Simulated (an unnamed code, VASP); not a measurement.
## Two plane-wave programs on HfTe5Mo

```
Hf Te Mo
1.0
     4.59802    0.00000    0.00000
     0.00000    4.59802    0.00000
     0.00000    0.00000    8.36524
Hf Te Mo
1 5 1
Direct
  0.50000 0.50000 0.00000
  0.00000 0.00000 0.00000
  0.00000 0.50000 0.30254
  0.50000 0.00000 0.30254
  0.00000 0.50000 0.69746
  0.50000 0.00000 0.69746
  0.00000 0.00000 0.50000
```

Change from the starting cell: species swapped into the TlAsPd5 type (P4/mmm, No. 123).

Alike in both runs: functional PBE; k mesh 4 × 4 × 2; occupations gaussian, width 0.2 eV; no spin polarisation.

The unnamed code relaxed the structure, and its values are those at the end. VASP's run is a single point on that final structure, the one shown.

|  | VASP | unnamed code |
| --- | --- | --- |
| version | VASP 6.6.1 | unnamed code |
| potentials or method | VASP PAW PBE potentials, release 64 (Hf_pv, Te, Mo_sv) | scalar-relativistic, plane waves, PAW |
| plane-wave cutoff (eV) | 500 | 420 |
| valence electrons in the cell | 54 | 120 |

The unnamed code gave:

```
gap on the k mesh at the Fermi level (eV) : none
pressure (GPa)                            : 0.3
rms of the force components (eV/Å)        : 0.008
```

Question: Estimate VASP's values.

Answer: gap on the k mesh at the Fermi level (eV): none; pressure (GPa): 0.1; rms of the force components (eV/Å): 0.015.

A gap of «none» marks a metal or a gap that the smearing closes. With one functional, cell and mesh, what is left measures potentials, basis and numerics. VASP's potentials hold 54 valence electrons a cell and the unnamed code's 120, so a difference there can come from the potentials and not from the codes.

The k mesh is coarse, so the values compare programs but aren't converged. Spin-orbit coupling is off throughout.

Run times:

|  | unnamed code | VASP |
| --- | --- | --- |
| wall time | 73 s | not given |
| run on | 1 thread | 1 core |
| processor | Intel Xeon Platinum 8259CL (Skylake/Cascade Lake) | AMD EPYC 7R43 (Zen 3) |
| launch command | `dft run input.yaml --threads 1 --pin off --max-ram 2560MiB --backend cpu --events-out ev --progress --plain --runs-dir out` | `mpirun -np 1 vasp_std > vasp.out` |

Each run was timed once on a shared host, so it is rough. The unnamed code's time covers its whole relaxation, of 6 steps. The unnamed code was a development build.
